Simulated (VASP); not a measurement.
# SiPb (CsCl type) (Pm-3m) in VASP: further runs

Runs on SiPb (CsCl type). Level: PBEsol. Tasks: single point.

Program: VASP 6.6.1. These are calculated values, not measurements. Logs are shortened: lines on timing, memory, paths and dates and some standing lists are left out, and cuts for length are marked.

### Step 1. The cell of the first run

It takes space group Pm-3m (No. 221, cubic). The conventional cell has a = 2.743 Å, b = 2.743 Å, c = 2.743 Å, α = 90.00°, β = 90.00°, γ = 90.00°. Within 3.1 Å of Pb (site symmetry m-3m) lie 8 Si at 2.38 Å and 6 Pb at 2.74 Å. Within 3.1 Å of Si (site symmetry m-3m) lie 8 Pb at 2.38 Å and 6 Si at 2.74 Å.

### Step 2. Single point, PBEsol

The input, INCAR:

```
PREC = Accurate
ENCUT = 500
EDIFF = 1E-6
ISMEAR = 1
SIGMA = 0.001
LREAL = F
LASPH = T
NELM = 120
ALGO = Normal
ISIF = 2
LWAVE = F
LCHARG = F
GGA = PS
NBANDS = 16
GGA_COMPAT = F
```

The input, KPOINTS:

```
Automatic mesh
0
Gamma
  11 11 11
```

The input, POSCAR:

```
SiPb
1.0
    2.7433912084      0.0000000000      0.0000000000
    0.0000000000      2.7433912084      0.0000000000
    0.0000000000      0.0000000000      2.7433912084
Pb Si
1 1
Direct
    0.0000000000      0.0000000000      0.0000000000
    0.5000000000      0.5000000000      0.5000000000
```

Potentials or basis: VASP PAW PBE potentials, release 64 (Pb_d, Si).

Command:

```sh
$ cat potpaw_PBE.64/Pb_d/POTCAR potpaw_PBE.64/Si/POTCAR > POTCAR
$ mpirun -np 1 vasp_std > vasp.out
```

OUTCAR:

```text
PREC = Accurate
   ENCUT = 500
   EDIFF = 1E-6
   ISMEAR = 1
   LREAL = F
   LASPH = T
   NELM = 120
   ISIF = 2
   GGA = PS

 ion  position               nearest neighbor table
   1  0.000  0.000  0.000-   2 2.38   2 2.38   2 2.38   2 2.38   2 2.38   2 2.38   2 2.38   2 2.38

   2  0.500  0.500  0.500-   1 2.38   1 2.38   1 2.38   1 2.38   1 2.38   1 2.38   1 2.38   1 2.38

  LATTYP: Found a simple cubic cell.
 ALAT       =     2.7433912084

  Lattice vectors:

 A1 = (   2.7433912084,   0.0000000000,   0.0000000000)
 A2 = (   0.0000000000,   2.7433912084,   0.0000000000)
 A3 = (   0.0000000000,   0.0000000000,   2.7433912084)

Analysis of symmetry for initial positions (statically):
=====================================================================
 Subroutine PRICEL returns:
 Original cell was already a primitive cell.

 Routine SETGRP: Setting up the symmetry group for a
 simple cubic supercell.

 Subroutine GETGRP returns: Found 48 space group operations
 (whereof 48 operations were pure point group operations)
 out of a pool of 48 trial point group operations.

The static configuration has the point symmetry O_h .

Analysis of symmetry for dynamics (positions and initial velocities):
=====================================================================
 Subroutine PRICEL returns:
 Original cell was already a primitive cell.

 Routine SETGRP: Setting up the symmetry group for a
 simple cubic supercell.

 Subroutine GETGRP returns: Found 48 space group operations
 (whereof 48 operations were pure point group operations)
 out of a pool of 48 trial point group operations.

The dynamic configuration has the point symmetry O_h .

 Subroutine INISYM returns: Found 48 space group operations
 (whereof 48 operations are pure point group operations),
 and found     1 'primitive' translations

----------------------------------------------------------------------------------------

                                     Primitive cell

  volume of cell :      20.6473

  direct lattice vectors                    reciprocal lattice vectors
     2.743391208  0.000000000  0.000000000     0.364512359  0.000000000  0.000000000
     0.000000000  2.743391208  0.000000000     0.000000000  0.364512359  0.000000000
     0.000000000  0.000000000  2.743391208     0.000000000  0.000000000  0.364512359

  length of vectors
     2.743391208  2.743391208  2.743391208     0.364512359  0.364512359  0.364512359

  position of ions in fractional coordinates (direct lattice)
     0.000000000  0.000000000  0.000000000
     0.500000000  0.500000000  0.500000000

  ion indices of the primitive-cell ions
   primitive index   ion index
                 1           1
                 2           2

----------------------------------------------------------------------------------------

 KPOINTS: Automatic mesh

Automatic generation of k-mesh.
 Grid dimensions read from file:
 generate k-points for:   11   11   11

 Generating k-lattice:

  Cartesian coordinates                     Fractional coordinates (reciprocal lattice)
     0.033137487  0.000000000  0.000000000     0.090909091  0.000000000  0.000000000
     0.000000000  0.033137487  0.000000000     0.000000000  0.090909091  0.000000000
     0.000000000  0.000000000  0.033137487     0.000000000  0.000000000  0.090909091

  Length of vectors
     0.033137487  0.033137487  0.033137487

  Shift w.r.t. Gamma in fractional coordinates (k-lattice)
     0.000000000  0.000000000  0.000000000

 Subroutine IBZKPT returns following result:
 ===========================================

 Found     56 irreducible k-points:

 Following reciprocal coordinates:
            Coordinates               Weight
  0.000000  0.000000  0.000000      1.000000
  0.090909  0.000000  0.000000      6.000000
  0.181818  0.000000  0.000000      6.000000
  0.272727  0.000000  0.000000      6.000000
  0.363636  0.000000  0.000000      6.000000
  0.454545  0.000000  0.000000      6.000000
[... 16 lines left out ...]
  0.181818  0.090909  0.090909     24.000000
  0.272727  0.090909  0.090909     24.000000
 [... further k-points ...]
   k-points           NKPTS =     56   k-points in BZ     NKDIM =     56   number of bands    NBANDS=     16
   number of dos      NEDOS =    301   number of ions     NIONS =      2
   total plane-waves  NPLWV =   8000
   dimension x,y,z NGX =    20 NGY =   20 NGZ =   20
   dimension x,y,z NGXF=    40 NGYF=   40 NGZF=   40
   ions per type =               1   1
   NGX,Y,Z   is equivalent  to a cutoff of  12.12, 12.12, 12.12 a.u.
   NGXF,Y,Z  is equivalent  to a cutoff of  24.24, 24.24, 24.24 a.u.
 SYSTEM =  unknown system
   PREC   = accura    normal or accurate (medium, high low for compatibility)
   ISTART =      0    job   : 0-new  1-cont  2-samecut
   ICHARG =      2    charge: 1-file 2-atom 10-const
   ISPIN  =      1    spin polarized calculation?
   LNONCOLLINEAR =      F non collinear calculations
   LSORBIT =      F    spin-orbit coupling
   LASPH  =      T    aspherical Exc in radial PAW
   ENCUT  =  500.0 eV  36.75 Ry    6.06 a.u.   5.00  5.00  5.00*2*pi/ulx,y,z
   NELM   =    120;   NELMIN=  2; NELMDL= -5     # of ELM steps
   EDIFF  = 0.1E-05   stopping-criterion for ELM
   LREAL  =      F    real-space projection
   EDIFFG = 0.1E-04   stopping-criterion for IOM
   NSW    =      0    number of steps for IOM
   IBRION =     -1    ionic relax: 0-MD 1-quasi-New 2-CG
   NFREE  =      0    steps in history (QN), initial steepest desc. (CG)
   ISIF   =      2    stress and relaxation
   ISYM   =      2    0-nonsym 1-usesym 2-fastsym
   POTIM  = 0.5000    time-step for ionic-motion
   TEBEG  =    0.0;   TEEND  =   0.0 temperature during run
   PSTRESS=    0.0 pullay stress
   NELECT =      18.0000    total number of electrons
   NUPDOWN=      -1.0000    fix difference up-down
   EMIN   =  10.00;   EMAX   =-10.00  energy-range for DOS
   EFERMI =   0.00;   METHOD = LEGACY
   ISMEAR =     1;   SIGMA  =   0.00  broadening in eV -4-tet -1-fermi 0-gaus
   EFERMI_NEDOS =   21; number of points for ismear=-14 and -15
   IALGO  =     38    algorithm
   IMIX   =      4    mixing-type and parameters
     AMIX     =   0.40;   BMIX     =  1.00
     AMIX_MAG =   1.60;   BMIX_MAG =  1.00
  volume/ion in A,a.u.               =      10.32        69.67
  Fermi-wavevector in a.u.,A,eV,Ry     =   1.563908  2.955358 33.277250  2.445809
  Thomas-Fermi vector in A             =   2.666610
   LORBIT       =      0    0 simple, 1 ext, 2 COOP (PROOUT), +10 PAW based schemes
   GGA     = PS    functional components
   LHFCALC =     F    Hartree Fock is set to
   AEXX    =    0.0000 exact exchange contribution
   IVDW    =     0    specifies the selected vdW correction
   LEPSILON=     F    determine dielectric tensor
   LRPA    =     F    only Hartree local field effects (RPA)
 non-spin polarized calculation
 Methfessel and Paxton  Order N= 1 SIGMA  =   0.00
  energy-cutoff  :      500.00
  volume of cell :       20.65
 maximum number of plane-waves:       537
   NGX = 11   NGY = 11   NGZ = 11

 number of electron      17.9999988 magnetization

 Free energy of the ion-electron system (eV)
  ---------------------------------------------------
  ext. energy  EPLUGINS =         0.00000000
  ---------------------------------------------------
  free energy    TOTEN  =         2.82311349 eV

  energy without entropy =        2.82311713  energy(sigma->0) =        2.82311470

 E-fermi :  21.8654     XC(G=0): -14.7408

 val. band max:       21.8635013429   @ k =   0.2727   0.2727   0.0909
 cond. band min:      21.8656512209   @ k =   0.4545   0.1818   0.0000
 fundamental gap:      0.0021498781
 Fermi energy:        21.8654374031

 k-point     1 :       0.0000    0.0000    0.0000
  band No.  band energies     occupation
      1       0.1217      2.00000
      2       0.9167      2.00000
      3       0.9167      2.00000
      4       3.1467      2.00000
      5       3.1467      2.00000
      6       3.1467      2.00000
[... 8 lines left out ...]
     15      36.5867      0.00000
     16      38.8546      0.00000

 k-point     2 :       0.0909    0.0000    0.0000
  band No.  band energies     occupation
      1       0.3031      2.00000
      2       0.9375      2.00000
      3       1.0309      2.00000
      4       3.0733      2.00000
      5       3.0733      2.00000
      6       3.1551      2.00000
[... 8 lines left out ...]
     15      36.3794      0.00000
     16      38.4973      0.00000

 k-point     3 :       0.1818    0.0000    0.0000
  band No.  band energies     occupation
      1       0.6957      2.00000
      2       0.9937      2.00000
      3       1.5002      2.00000
      4       2.8820      2.00000
      5       2.8820      2.00000
      6       3.1779      2.00000
[... 8 lines left out ...]
     15      35.9670      0.00000
     16      37.6752      0.00000

 k-point     4 :       0.2727    0.0000    0.0000
  band No.  band energies     occupation
      1       1.0183      2.00000
      2       1.0684      2.00000
      3       2.5339      2.00000
      4       2.6429      2.00000
      5       2.6429      2.00000
      6       3.2078      2.00000
[... 8 lines left out ...]
     15      35.6087      0.00000
     16      36.1030      0.00000
[... 324 lines left out ...]
 k-point    22 :       0.0909    0.0909    0.0909
  band No.  band energies     occupation
      1       0.6796      2.00000
      2       1.1047      2.00000
      3       1.1047      2.00000
      4       3.0093      2.00000
      5       3.0122      2.00000
      6       3.0122      2.00000
[... 8 lines left out ...]
     15      34.8494      0.00000
     16      37.0645      0.00000

 k-point    23 :       0.1818    0.0909    0.0909
  band No.  band energies     occupation
      1       1.0373      2.00000
      2       1.1593      2.00000
      3       1.5544      2.00000
      4       2.8108      2.00000
      5       2.8724      2.00000
      6       3.0375      2.00000
[... 8 lines left out ...]
     15      34.5186      0.00000
     16      36.8975      0.00000

 k-point    24 :       0.2727    0.0909    0.0909
  band No.  band energies     occupation
      1       1.2330      2.00000
      2       1.2894      2.00000
      3       2.1947      2.00000
      4       2.5584      2.00000
      5       3.0278      2.00000
      6       3.1426      2.00000
[... 8 lines left out ...]
     15      34.3135      0.00000
     16      36.2480      0.00000

 [... further k-points ...]

------------------------ aborting loop because EDIFF is reached ----------------------------------------

  FORCE on cell =-STRESS in cart. coord.  units (eV):
  Direction    XX          YY          ZZ          XY          YZ          ZX
  --------------------------------------------------------------------------------------
  -------------------------------------------------------------------------------------
  Total       39.6430261     39.6430261     39.6430261     -0.0000000     -0.0000000      0.0000000
  in kB     3076.1970642   3076.1970642   3076.1970642     -0.0000000     -0.0000000      0.0000000
  external PRESSURE =    3076.1970642 kB  Pullay stress =       0.0000000 kB

 VOLUME and BASIS-vectors are now :
 -----------------------------------------------------------------------------
  energy-cutoff  :      500.00
  volume of cell :       20.65
      direct lattice vectors                 reciprocal lattice vectors
     2.743391208  0.000000000  0.000000000     0.364512359  0.000000000  0.000000000
     0.000000000  2.743391208  0.000000000     0.000000000  0.364512359  0.000000000
     0.000000000  0.000000000  2.743391208     0.000000000  0.000000000  0.364512359

 POSITION                                       TOTAL-FORCE (eV/Angst)
 -----------------------------------------------------------------------------------
      0.00000      0.00000      0.00000         0.000000      0.000000      0.000000
      1.37170      1.37170      1.37170         0.000000      0.000000      0.000000
 -----------------------------------------------------------------------------------
    total drift:                                0.000000      0.000000      0.000000

  FREE ENERGIE OF THE ION-ELECTRON SYSTEM (eV)
  ---------------------------------------------------
  free  energy   TOTEN  =         2.8231134914 eV

  energy  without entropy=        2.8231171279  energy(sigma->0) =        2.82311470
```

Run time: 20 s. Hardware: 1 thread of Intel Xeon 8481C, shared host; peak memory 0.14 GiB.

Results:

- Free energy: 2.8231 eV
- Pressure: 307.6 GPa
- Band gap on the k mesh: zero (bands 9 and 10 overlap by 5.56 eV)

Caveat: the cell stands under pressure; the PAW data sets were made with another functional, which shifts forces and pressure a little; spin-orbit coupling is left out, which moves the levels of the heavy elements.

[end of part 1 of 2]

The gap in the log of VASP goes by the Fermi energy; the results here count the filled bands.